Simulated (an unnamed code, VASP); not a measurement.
**Si in VASP and in the unnamed code**

```
Si
1.0
     4.29693    0.00000    0.00000
    -2.14847    3.72125    0.00000
     0.00000    0.00000    2.46445
Si
3
Direct
  0.00000 0.00000 0.00000
  0.33333 0.66667 0.50000
  0.66667 0.33333 0.50000
```

Alike in both runs: task single point; functional LDA; k mesh 11 × 11 × 16; occupations fermi-dirac, width 0.1 eV; no spin polarisation.

|  | VASP | unnamed code |
| --- | --- | --- |
| version | VASP 6.6.1 | unnamed code |
| potentials or method | VASP PAW LDA potentials, release 64 (Si), cutoff 520 eV | plane waves (420 eV) with PAW, scalar-relativistic |
| valence electrons in the cell | 12 | 12 |

The unnamed code gave:

| Item | Value |
| --- | --- |
| pressure (GPa) | 10.1 |
| traceless stress, the component that is largest in VASP (GPa) | 0.78 |

Estimate VASP's values.

pressure (GPa): 10.2; traceless stress, the component that is largest in VASP (GPa): 0.79.

LDA's correlation is that of Perdew and Zunger in VASP and of Perdew and Wang (1992) in the unnamed code.
